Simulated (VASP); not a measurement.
# NiO2 (P-3m1) in VASP: a series of runs, part 2 of 2

VASP 6.6.1. The steps go on from the part before.

### Step 4. Single point, LDA (9.27 Å³/atom, c/a of the conventional cell at fixed volume 1.5884)

INCAR reads:

```
SYSTEM = NiO2
PREC = Accurate
ENCUT = 700
EDIFF = 1E-6
ISMEAR = 0
SIGMA = 0.05
LREAL = .FALSE.
LASPH = .TRUE.
NELM = 120
ALGO = Normal
ISIF = 2
LWAVE = .FALSE.
LCHARG = .FALSE.
NBANDS = 22
GGA_COMPAT = .FALSE.
```

KPOINTS reads:

```
Automatic mesh
0
G
  12 12 6
  0 0 0
```

POSCAR reads:

```
NiO2
1.0
    2.7239885620      0.0000000000      0.0000000000
   -1.3619942810      2.3590432943      0.0000000000
    0.0000000000      0.0000000000      4.3267834318
Ni O
1 2
Direct
    0.0000000000      0.0000000000      0.5000000000
    0.6666666667      0.3333333333      0.7186230907
    0.3333333333      0.6666666667      0.2813769093
```

Potentials or basis: VASP PAW LDA potentials, release 64 (Ni_sv_GW, O).

Run with:

```
> cat potpaw_LDA.64/Ni_sv_GW/POTCAR potpaw_LDA.64/O/POTCAR > POTCAR
> mpirun -np 1 vasp_std > vasp.out
```

OUTCAR:

```text
SYSTEM = NiO2
   PREC = Accurate
   ENCUT = 700
   EDIFF = 1E-6
   ISMEAR = 0
   LREAL = .FALSE.
   LASPH = .TRUE.
   NELM = 120
   ISIF = 2

 ion  position               nearest neighbor table
   1  0.000  0.000  0.500-   2 1.84   3 1.84   3 1.84   2 1.84   2 1.84   3 1.84
   2  0.667  0.333  0.719-   1 1.84   1 1.84   1 1.84
   3  0.333  0.667  0.281-   1 1.84   1 1.84   1 1.84

  LATTYP: Found a hexagonal cell.
 ALAT       =     2.7239885620
 C/A-ratio  =     1.5884000000

  Lattice vectors:
[... 791 lines left out ...]

  FORCE on cell =-STRESS in cart. coord.  units (eV):
  Direction    XX          YY          ZZ          XY          YZ          ZX
  --------------------------------------------------------------------------------------
  -------------------------------------------------------------------------------------
  Total        1.1825171      1.1825171     -0.2961576      0.0000000      0.0000000      0.0000000
  in kB       68.1414937     68.1414937    -17.0658162      0.0000000      0.0000000      0.0000000
  external PRESSURE =      39.7390571 kB  Pullay stress =       0.0000000 kB

 VOLUME and BASIS-vectors are now :
 -----------------------------------------------------------------------------
  energy-cutoff  :      700.00
  volume of cell :       27.80
      direct lattice vectors                 reciprocal lattice vectors
     2.723988562  0.000000000  0.000000000     0.367108737  0.211950328  0.000000000
    -1.361994281  2.359043294  0.000000000     0.000000000  0.423900656  0.000000000
     0.000000000  0.000000000  4.326783432     0.000000000  0.000000000  0.231118570

 POSITION                                       TOTAL-FORCE (eV/Angst)
 -----------------------------------------------------------------------------------
      0.00000      0.00000      2.16339         0.000000      0.000000      0.000000
      1.36199      0.78635      3.10933         0.000000      0.000000     -0.031214
     -0.00000      1.57270      1.21746        -0.000000      0.000000      0.031214
 -----------------------------------------------------------------------------------
    total drift:                               -0.000000     -0.000000     -0.000000

  FREE ENERGIE OF THE ION-ELECTRON SYSTEM (eV)
  ---------------------------------------------------
  free  energy   TOTEN  =       -21.0720229736 eV

  energy  without entropy=      -21.0720229736  energy(sigma->0) =      -21.07202297
```

OSZICAR:

```text
N       E                     dE             d eps       ncg     rms          rms(c)
DAV:   1     0.331080602163E+03    0.33108E+03   -0.22085E+04  7176   0.532E+03
DAV:   2    -0.142431796538E+02   -0.34532E+03   -0.32650E+03  7068   0.109E+03
DAV:   3    -0.345553710189E+02   -0.20312E+02   -0.20135E+02  7124   0.290E+02
DAV:   4    -0.350230404684E+02   -0.46767E+00   -0.46710E+00  6184   0.271E+01
DAV:   5    -0.350389590975E+02   -0.15919E-01   -0.15911E-01  5910   0.434E+00    0.290E+01
DAV:   6    -0.410711571948E+02   -0.60322E+01   -0.24992E+02  6446   0.763E+02    0.364E+01
DAV:   7    -0.211997665386E+02    0.19871E+02   -0.69894E+01  6818   0.660E+02    0.604E+00
DAV:   8    -0.211133266980E+02    0.86440E-01   -0.32471E+00  7238   0.416E+01    0.284E+00
DAV:   9    -0.210748899137E+02    0.38437E-01   -0.73004E-02  6950   0.937E+00    0.997E-01
DAV:  10    -0.210726140428E+02    0.22759E-02   -0.16192E-02  7160   0.635E+00    0.231E-01
DAV:  11    -0.210722006874E+02    0.41336E-03   -0.57479E-03  6908   0.508E+00    0.133E-01
DAV:  12    -0.210720413722E+02    0.15932E-03   -0.10931E-03  7128   0.258E+00    0.418E-02
DAV:  13    -0.210720325341E+02    0.88382E-05   -0.17230E-04  6888   0.977E-01    0.282E-02
DAV:  14    -0.210720230876E+02    0.94465E-05   -0.36462E-05  6678   0.425E-01    0.221E-03
DAV:  15    -0.210720229736E+02    0.11397E-06   -0.10590E-06  3356   0.199E-02
   1 F= -.21072023E+02 E0= -.21072023E+02  d E =-.130848E-27
```

stdout:

```text
POSCAR found type information on POSCAR NiO
 POSCAR found :  2 types and       3 ions
 scaLAPACK will be used
 LDA part: xc-table for (Slater(with rela. corr.)+CA(PZ))
 , standard interpolation
 POSCAR, INCAR and KPOINTS ok, starting setup
 FFT: planning ... GRIDC
 FFT: planning ... GRID_SOFT
 FFT: planning ... GRID
 WAVECAR not read
 entering main loop
```

It took 40 s on 1 thread of Intel Xeon 6975P-C (Granite Rapids), shared host; peak memory 0.22 GiB.

Results:

```yaml
Free_energy: -21.0720 eV
Pressure: 4.0 GPa
Largest_force: 0.031 eV/Å
Band_gap_on_the_k_mesh: 0.82 eV (least direct gap 1.03 eV)
```

Forces in eV/Å, atoms in the order of the input:
```
Ni   0.000  0.000  0.000
O    0.000  0.000 -0.031
O    0.000  0.000  0.031
```

Caveat: the cell differs from its parent crystal (c/a of the conventional cell at fixed volume 1.5884); the stress differs along the axes, from -2 to 7 GPa; the run has no spin polarisation. Spin polarisation is off, so any magnetic state and its effect on volume and gap are missing.

### Step 5. Single point, LDA

This run uses another cell than the first one, of the same volume but with other edges.

INCAR reads:

```
PREC     = Accurate       # precision mode
ENCUT    = 700            # plane-wave cutoff, eV
EDIFF    = 1E-6           # SCF threshold, eV
ISMEAR   = 0              # smearing method
SIGMA    = 0.05           # smearing width, eV
LREAL    = F              # projectors in reciprocal space
LASPH    = T              # aspherical terms in the spheres
NELM     = 120            # most SCF steps
ALGO     = Normal         # electronic algorithm
ISIF     = 2              # what is computed and relaxed
LWAVE    = F              # write WAVECAR
LCHARG   = F              # write CHGCAR
NBANDS   = 22             # bands
GGA_COMPAT= F
```

KPOINTS reads:

```
regular mesh
0
Gamma
  12 12 6
```

POSCAR reads:

```
NiO2
1.0
    2.8940625823      0.0000000000      0.0000000000
   -1.4470312911      2.5063317164      0.0000000000
    0.0000000000      0.0000000000      3.8331858902
Ni O
1 2
Direct
    0.0000000000      0.0000000000      0.5000000000
    0.6666666667      0.3333333333      0.6948483030
    0.3333333333      0.6666666667      0.3051516970
```

Run with:

```
> cat potpaw_LDA.64/Ni_sv_GW/POTCAR potpaw_LDA.64/O/POTCAR > POTCAR
> mpirun -np 1 vasp_std > vasp.out
```

Wall time 54 s (1 thread of Intel Xeon 6975P-C (Granite Rapids), shared host); peak memory 0.24 GiB.

It converged, with:

```
Free energy            : -20.7167 eV
Pressure               : 6.2 GPa
Largest force          : 2.114 eV/Å
Band gap on the k mesh : 0.42 eV (least direct gap 0.79 eV)
```

Forces on the atoms (eV/Å):
```
Ni   0.000  0.000  0.000
O    0.000  0.000  2.114
O    0.000  0.000 -2.114
```

Stress tensor (GPa, compression positive):
```
 0.53  0.00  0.00
 0.00  0.53  0.00
 0.00  0.00 17.61
```

Levels at points of the mesh, in eV from the valence-band top:
| k point | band 11 | band 12 | band 13 | band 14 | band 15 | band 16 | band 17 | band 18 | band 19 | band 20 |
| --- | --- | --- | --- | --- | --- | --- | --- | --- | --- | --- |
| (0.00, 0.00, 0.00) | -2.49 | -1.79 | -1.79 | -0.95 | -0.27 | 2.01 | 2.01 | 7.45 | 10.73 | 17.84 |
| (0.50, 0.00, 0.00) | -4.10 | -2.37 | -2.30 | -2.24 | -1.17 | 0.96 | 2.20 | 11.80 | 12.48 | 13.64 |
| (0.00, 0.00, 0.50) | -2.51 | -2.51 | -1.90 | -1.90 | 0.00 | 2.13 | 2.13 | 9.46 | 10.74 | 16.40 |
| (0.50, 0.00, 0.50) | -3.69 | -2.38 | -2.13 | -1.24 | -1.14 | 0.92 | 1.99 | 10.32 | 12.83 | 15.10 |

Caveat: the cell differs from its parent crystal (atoms shifted along a free coordinate, c/a of the conventional cell at fixed volume 1.3245); the stress differs along the axes, from 1 to 18 GPa; the run has no spin polarisation; forces of over 1 eV/Å act on the atoms, so gaps and moduli don't describe the material at rest. Spin polarisation is off, so any magnetic state and its effect on volume and gap are missing.

### Step 6. Single point, LDA

INCAR reads:

```
  ALGO = Normal
  EDIFF = 1E-6
  ENCUT = 700
  GGA_COMPAT = False
  ISIF = 2
  ISMEAR = 0
  LASPH = True
  LCHARG = True
  LELF = True
  LREAL = False
  LVHAR = True
  LWAVE = False
  NBANDS = 22
  NELM = 120
  PREC = Accurate
  SIGMA = 0.05
```

KPOINTS reads:

```
k-points
0
Gamma
  12 12 6
```

POSCAR reads:

```
NiO2
1.0
    2.6872726493      0.0000000000      0.0000000000
   -1.3436363247      2.3272463812      0.0000000000
    0.0000000000      0.0000000000      4.4458238710
Ni O
1 2
Direct
    0.0000000000      0.0000000000      0.5000000000
    0.6666666667      0.3333333333      0.6829609091
    0.3333333333      0.6666666667      0.3170390909
```

Potentials or basis: VASP PAW LDA potentials, release 64 (Ni_sv_GW, O).

Run with:

```
> cat potpaw_LDA.64/Ni_sv_GW/POTCAR potpaw_LDA.64/O/POTCAR > POTCAR
> mpirun -np 1 vasp_std > vasp.out
```

OUTCAR:

```text
EDIFF = 1E-6
   ENCUT = 700
   ISIF = 2
   ISMEAR = 0
   LASPH = True
   LREAL = False
   NELM = 120
   PREC = Accurate

 ion  position               nearest neighbor table
   1  0.000  0.000  0.500-   2 1.75   3 1.75   2 1.75   3 1.75   2 1.75   3 1.75
   2  0.667  0.333  0.683-   1 1.75   1 1.75   1 1.75
   3  0.333  0.667  0.317-   1 1.75   1 1.75   1 1.75

  LATTYP: Found a hexagonal cell.
 ALAT       =     2.6872726493
 C/A-ratio  =     1.6544000000

  Lattice vectors:

 A1 = (   2.6872726493,   0.0000000000,   0.0000000000)
 A2 = (  -1.3436363247,   2.3272463812,   0.0000000000)
 A3 = (   0.0000000000,   0.0000000000,   4.4458238710)

Analysis of symmetry for initial positions (statically):
=====================================================================
 Subroutine PRICEL returns:
 Original cell was already a primitive cell.

 Routine SETGRP: Setting up the symmetry group for a
 hexagonal supercell.

 Subroutine GETGRP returns: Found 12 space group operations
 (whereof 12 operations were pure point group operations)
 out of a pool of 24 trial point group operations.

The static configuration has the point symmetry D_3d.

Analysis of symmetry for dynamics (positions and initial velocities):
=====================================================================
 Subroutine PRICEL returns:
 Original cell was already a primitive cell.

 Routine SETGRP: Setting up the symmetry group for a
 hexagonal supercell.

 Subroutine GETGRP returns: Found 12 space group operations
 (whereof 12 operations were pure point group operations)
 out of a pool of 24 trial point group operations.

The dynamic configuration has the point symmetry D_3d.

 Subroutine INISYM returns: Found 12 space group operations
 (whereof 12 operations are pure point group operations),
 and found     1 'primitive' translations

[... 111 lines left out ...]
   ISMEAR =     0;   SIGMA  =   0.05  broadening in eV -4-tet -1-fermi 0-gaus
   EFERMI_NEDOS =   21; number of points for ismear=-14 and -15
   IALGO  =     38    algorithm
   IMIX   =      4    mixing-type and parameters
     AMIX     =   0.40;   BMIX     =  1.00
     AMIX_MAG =   1.60;   BMIX_MAG =  1.00
  volume/ion in A,a.u.               =       9.27        62.54
  Fermi-wavevector in a.u.,A,eV,Ry     =   1.679113  3.173063 38.360522  2.819419
  Thomas-Fermi vector in A             =   2.763082
   LORBIT       =      0    0 simple, 1 ext, 2 COOP (PROOUT), +10 PAW based schemes
   GGA     = CA    functional components
   LHFCALC =     F    Hartree Fock is set to
   AEXX    =    0.0000 exact exchange contribution
   IVDW    =     0    specifies the selected vdW correction
   LEPSILON=     F    determine dielectric tensor
   LRPA    =     F    only Hartree local field effects (RPA)
 non-spin polarized calculation
 Gauss-broadening in eV      SIGMA  =   0.05
  energy-cutoff  :      700.00
  volume of cell :       27.80
 maximum number of plane-waves:      1189
   NGX = 11   NGY = 11   NGZ = 19

 number of electron      29.9999982 magnetization

 Free energy of the ion-electron system (eV)
  ---------------------------------------------------
  ext. energy  EPLUGINS =         0.00000000
  ---------------------------------------------------
  free energy    TOTEN  =       -20.48394054 eV

  energy without entropy =      -20.48394054  energy(sigma->0) =      -20.48394054

 E-fermi :   3.9291     XC(G=0): -12.1495

 val. band max:        3.6146917819   @ k =   0.0833   0.0000   0.5000
 cond. band min:       4.6359647461   @ k =   0.3333   0.0000   0.3333
 fundamental gap:      1.0212729642
 Fermi energy:         3.9291024287

 k-point     1 :       0.0000    0.0000    0.0000
  band No.  band energies     occupation
      1    -100.3278      2.00000
      2     -61.4575      2.00000
      3     -61.4575      2.00000
      4     -60.9723      2.00000
      5     -17.9893      2.00000
      6     -13.9472      2.00000
[... 589 lines left out ...]
     21      21.6887      0.00000
     22      24.2801      0.00000

 [... further k-points ...]

------------------------ aborting loop because EDIFF is reached ----------------------------------------

  FORCE on cell =-STRESS in cart. coord.  units (eV):
  Direction    XX          YY          ZZ          XY          YZ          ZX
  --------------------------------------------------------------------------------------
  -------------------------------------------------------------------------------------
  Total        8.0427446      8.0427446      5.6521342     -0.0000000      0.0000000     -0.0000000
  in kB      463.4560050    463.4560050    325.6992028     -0.0000000      0.0000000     -0.0000000
  external PRESSURE =     417.5370710 kB  Pullay stress =       0.0000000 kB

 VOLUME and BASIS-vectors are now :
 -----------------------------------------------------------------------------
  energy-cutoff  :      700.00
  volume of cell :       27.80
      direct lattice vectors                 reciprocal lattice vectors
     2.687272649  0.000000000  0.000000000     0.372124503  0.214846182  0.000000000
    -1.343636325  2.327246381  0.000000000     0.000000000  0.429692364  0.000000000
     0.000000000  0.000000000  4.445823871     0.000000000  0.000000000  0.224930188

 POSITION                                       TOTAL-FORCE (eV/Angst)
 -----------------------------------------------------------------------------------
      0.00000      0.00000      2.22291         0.000000      0.000000      0.000000
      1.34364      0.77575      3.03632        -0.000000     -0.000000      3.720835
     -0.00000      1.55150      1.40950         0.000000      0.000000     -3.720835
 -----------------------------------------------------------------------------------
    total drift:                                0.000000      0.000000     -0.000000

  FREE ENERGIE OF THE ION-ELECTRON SYSTEM (eV)
  ---------------------------------------------------
  free  energy   TOTEN  =       -20.4839405436 eV

  energy  without entropy=      -20.4839405436  energy(sigma->0) =      -20.48394054
```

stdout:

```text
POSCAR found type information on POSCAR NiO
 POSCAR found :  2 types and       3 ions
 scaLAPACK will be used
 LDA part: xc-table for (Slater(with rela. corr.)+CA(PZ))
 , standard interpolation
 POSCAR, INCAR and KPOINTS ok, starting setup
 FFT: planning ... GRIDC
 FFT: planning ... GRID_SOFT
 FFT: planning ... GRID
 WAVECAR not read
 entering main loop
```

Wall time 2.1 min (1 thread of Intel Xeon Platinum 8375C at 2.90GHz (Ice Lake), shared host); peak memory 0.23 GiB.

Results:

```
Free energy            : -20.4839 eV
Pressure               : 41.8 GPa
Largest force          : 3.721 eV/Å
Band gap on the k mesh : 1.02 eV (least direct gap 1.59 eV)
```

Forces on the atoms (eV/Å):
```
Ni   0.000  0.000  0.000
O    0.000  0.000  3.721
O    0.000  0.000 -3.721
```

Levels at points of the mesh, in eV from the valence-band top:
```csv
k point,band 11,band 12,band 13,band 14,band 15,band 16,band 17,band 18,band 19,band 20
"(0.00, 0.00, 0.00)",-2.99,-1.80,-1.80,-1.61,-0.38,2.64,2.64,8.02,11.51,15.82
"(0.50, 0.00, 0.00)",-4.22,-2.65,-2.59,-2.37,-1.32,1.65,2.56,12.87,12.89,14.43
"(0.00, 0.00, 0.50)",-3.00,-2.89,-1.83,-1.83,-0.01,2.67,2.67,9.68,11.52,13.25
"(0.50, 0.00, 0.50)",-4.16,-2.59,-2.38,-2.06,-1.45,1.66,2.49,11.47,13.27,15.19
```

Caveat: the cell differs from its parent crystal (atoms shifted along a free coordinate, c/a of the conventional cell at fixed volume 1.6544); the stress differs along the axes, from 33 to 46 GPa; the run has no spin polarisation; forces of over 1 eV/Å act on the atoms, so gaps and moduli don't describe the material at rest. Spin polarisation is off, so any magnetic state and its effect on volume and gap are missing.

### Step 7. Overview

```tsv
cell	gap on the mesh (eV)	pressure (GPa)	largest force (eV/Å)
a = 2.687, b = 2.687, c = 4.446 Å, angles 90.0, 90.0, 120.0°, 3 atoms, atomic positions A	0.88	6.7	0.18
a = 2.848, b = 2.848, c = 3.959 Å, angles 90.0, 90.0, 120.0°, 3 atoms, atomic positions B	0.51	2.5	1.26
a = 2.724, b = 2.724, c = 4.327 Å, angles 90.0, 90.0, 120.0°, 3 atoms, atomic positions A	0.82	4.0	0.03
a = 2.894, b = 2.894, c = 3.833 Å, angles 90.0, 90.0, 120.0°, 3 atoms, atomic positions C	0.42	6.2	2.11
a = 2.687, b = 2.687, c = 4.446 Å, angles 90.0, 90.0, 120.0°, 3 atoms, atomic positions D	1.02	41.8	3.72
```

Alike in all rows: task single point; level LDA; potentials or basis VASP PAW LDA potentials, release 64 (Ni_sv_GW, O); no spin polarisation; k mesh 12 × 12 × 6; cutoff (eV) 700; smearing gaussian 0.05 eV.

Caveats: the run has no spin polarisation; forces of over 1 eV/Å act on the atoms, so gaps and moduli don't describe the material at rest (at least some runs); the stress differs along the axes, from -4 to 12 GPa (at least some runs); the stress differs along the axes, from -2 to 11 GPa (at least some runs); the stress differs along the axes, from -2 to 7 GPa (at least some runs); the stress differs along the axes, from 1 to 18 GPa (at least some runs); the stress differs along the axes, from 33 to 46 GPa (at least some runs).

Total energies depend on the potentials used, so only differences within one code and one set of settings carry meaning.
